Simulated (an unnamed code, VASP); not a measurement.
# Two plane-wave programs on Ru

```
Ru
1.0
     0.00000    1.89225    1.89225
     1.89225    0.00000    1.89225
     1.89225    1.89225    0.00000
Ru
1
Direct
  0.00000 0.00000 0.00000
```

Alike in both runs: task single point; functional r2SCAN; k mesh 18 × 18 × 18; occupations gaussian, width 0.05 eV; no spin polarisation.

```csv
,VASP,unnamed code
version,VASP 6.6.1,unnamed code
potentials or method,"VASP PAW PBE potentials, release 64 (Ru_sv)","scalar-relativistic, plane waves, PAW"
plane-wave cutoff (eV),620,600
valence electrons in the cell,16,16
```

The unnamed code gave:

* gap on the k mesh at the Fermi level (eV): none
* pressure (GPa): 0.0

Q: Estimate VASP's values.

A: gap on the k mesh at the Fermi level (eV): none; pressure (GPa): 0.1.

VASP's potentials were made for PBE, not for r2SCAN. A gap of «none» marks a metal or a gap that the smearing closes.
